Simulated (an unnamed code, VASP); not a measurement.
## One calculation of Ta2C, two programs

The input POSCAR:

```
Ta2C
1.0
    3.1101644578      0.0000000000      0.0000000000
   -1.5550822289      2.6934814304      0.0000000000
    0.0000000000      0.0000000000      4.7446069870
Ta C
2 1
Direct
    0.3333333333      0.6666666667      0.2535635792
    0.6666666667      0.3333333333      0.7464364208
    0.0000000000      0.0000000000      0.0000000000
```

Contents of INCAR.step1:

```
SYSTEM = Ta2C
PREC = Accurate ; ENCUT = 520
ISMEAR = 0 ; SIGMA = 0.15
LREAL = .FALSE. ; LASPH = .TRUE.
NELM = 100 ; NBANDS = 20
GGA = PE ; ALGO = Normal
EDIFF = 1E-4 ; LWAVE = .TRUE.
LCHARG = .FALSE.
```

Contents of INCAR.step2:

```
SYSTEM = Ta2C
PREC = Accurate ; ENCUT = 520
EDIFF = 1E-6 ; ISMEAR = 0
SIGMA = 0.15 ; LREAL = .FALSE.
LASPH = .TRUE. ; NELM = 100
ALGO = Normal ; ISIF = 2
LWAVE = .FALSE. ; LCHARG = .FALSE.
METAGGA = R2SCAN ; LMIXTAU = .TRUE.
NBANDS = 20 ; ISTART = 1
```

The input KPOINTS:

```
Automatic mesh
0
G
  18 18 10
  0 0 0
```

Input for the unnamed code:

```yaml
crystal:
  lattice:
    - [3.1101644578, 0.0, 0.0]
    - [-1.5550822289, 2.6934814304, 0.0]
    - [0.0, 0.0, 4.744606987]
  atoms:
    - { symbol: Ta, position: [0.3333333333, 0.6666666667, 0.2535635792] }
    - { symbol: Ta, position: [0.6666666667, 0.3333333333, 0.7464364208] }
    - { symbol: C, position: [0.0, 0.0, 0.0] }
basis:
  ecutwfc: 500
kpoints:
  mp_grid: { grid: [18, 18, 10] }
hamiltonian:
  xc: r2scan
scf:
  occupations: { method: gaussian, width: 0.15 }
output:
  forces: true
  stress: true
  eigenvalues: true
```

Change from the starting cell: strain +0.000 along x and y, -0.040 along z, atoms carried along.

Alike in both runs: task single point; functional r2SCAN; k mesh 18 × 18 × 10; occupations gaussian, width 0.15 eV; no spin polarisation.

```csv
,VASP,unnamed code
version,VASP 6.6.1,unnamed code
potentials or method,"VASP PAW PBE potentials, release 64 (Ta_pv, C)","scalar-relativistic, plane waves, PAW"
plane-wave cutoff (eV),520,500
valence electrons in the cell,26,30
```

```tsv
	VASP	unnamed code	unnamed code less VASP
gap on the k mesh at the Fermi level (eV)	none	none	-
pressure (GPa)	14.4	13.4	-1.02
traceless stress, the component that is largest in VASP (GPa)	11.44	11.51	+0.069
rms of the force components (eV/Å)	0.206	0.180	-0.0265
```

VASP's potentials were made for PBE, not for r2SCAN. Atom by atom the forces differ by 0.026 eV/Å (rms over components). A gap of «none» marks a metal or a gap that the smearing closes. VASP's potentials hold 26 valence electrons a cell and the unnamed code's 30, so a difference there can come from the potentials and not from the codes.

Spin-orbit coupling is off throughout.

Run times:

- unnamed code: 13 s of wall time on 2 threads of an AMD EPYC 7R43 (Zen 3), started by `dft run input.yaml --threads 2 --pin off --max-ram 5120MiB --backend cpu --events-out ev --progress --plain --runs-dir out`.

Each time is that of a single run on a host shared with other jobs, which can slow it. A run may also have computed things that aren't shown. The unnamed code was a development build.
